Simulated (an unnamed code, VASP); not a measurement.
**One calculation of CsRh2, two programs**

INCAR

```
ALGO = Fast
EDIFF = 1E-7
EDIFFG = -0.04
ENCUT = 600
GGA = PE
IBRION = 2
ISIF = 3
ISMEAR = 0
LASPH = T
LCHARG = F
LREAL = F
LWAVE = F
NELM = 100
NSW = 90
PREC = Accurate
SIGMA = 0.1
```

The input KPOINTS:

```
k-points
0
Gamma
  4 4 4
```

Contents of POSCAR:

```
CsRh2
1.0
    4.4181464306      0.0000000000      0.0000000000
    0.0000000000      4.4181464306      0.0000000000
    0.0000000000      0.0000000000      6.7412149069
Cs Rh
2 4
Direct
    0.0000000000      0.5000000000      0.7000000000
    0.5000000000      0.0000000000      0.3000000000
    0.0000000000      0.0000000000      0.0000000000
    0.5000000000      0.5000000000      0.0000000000
    0.0000000000      0.5000000000      0.2700000000
    0.5000000000      0.0000000000      0.7300000000
```

Input for the unnamed code:

```yaml
crystal:
  lattice:
    - [4.4181464306, 0.0, 0.0]
    - [0.0, 4.4181464306, 0.0]
    - [0.0, 0.0, 6.7412149069]
  atoms:
    - { symbol: Cs, position: [0.0, 0.5, 0.7] }
    - { symbol: Cs, position: [0.5, 0.0, 0.3] }
    - { symbol: Rh, position: [0.0, 0.0, 0.0] }
    - { symbol: Rh, position: [0.5, 0.5, 0.0] }
    - { symbol: Rh, position: [0.0, 0.5, 0.27] }
    - { symbol: Rh, position: [0.5, 0.0, 0.73] }
basis:
  ecutwfc: 420
kpoints:
  mp_grid: { grid: [4, 4, 4] }
hamiltonian:
  xc: pbe
scf:
  occupations: { method: gaussian, width: 0.1 }
  lower_state_search: "off"
output:
  forces: true
  stress: true
  eigenvalues: true
relax:
  adjacent_minimum: "off"
  f_tol: 0.04
  max_steps: 70
  cell: { stress_tol: 0.4 }
```

Alike in both runs: task relaxation of cell and atoms; functional PBE; k mesh 4 × 4 × 4; occupations gaussian, width 0.1 eV; no spin polarisation.

```csv
,VASP,unnamed code
version,VASP 6.6.1,unnamed code
potentials or method,"VASP PAW PBE potentials, release 64 (Cs_sv, Rh_pv), cutoff 600 eV","scalar-relativistic, plane waves, PAW"
valence electrons in the cell,78,86
```

```csv
,VASP,unnamed code,unnamed code less VASP
"gap on the k mesh at the Fermi level, each at its own relaxed structure (eV)",none,none,-
relaxed volume (Å³/atom),30.60,33.82,+3.222
relaxed length of the cell vector where the two differ most in proportion (Å),8.422,9.375,+0.9535
```

A gap of «none» marks a metal or a gap that the smearing closes. One of these differences is far larger than is usual between the two programs; its cause wasn't traced. VASP's potentials hold 78 valence electrons a cell and the unnamed code's 86, so a difference there can come from the potentials and not from the codes.

Neither program's run includes spin-orbit coupling. Noted on VASP's run: the volume moved by over 15 %.

How long it took:

|  | unnamed code | VASP |
| --- | --- | --- |
| wall time | 123 s | not given |
| run on | 1 thread | 1 core |
| processor | Intel Xeon 6975P-C (Granite Rapids) | AMD EPYC 9R45 (Zen 5) |
| launch command | `dft run input.yaml --threads 1 --pin off --max-ram 2560MiB --backend cpu --events-out ev --progress --plain --runs-dir out` | `mpirun -np 1 vasp_std > vasp.out` |

Each time is that of a single run on a shared host, so it is rough. The unnamed code's time covers its whole relaxation, of 20 steps. The unnamed code was a development build.
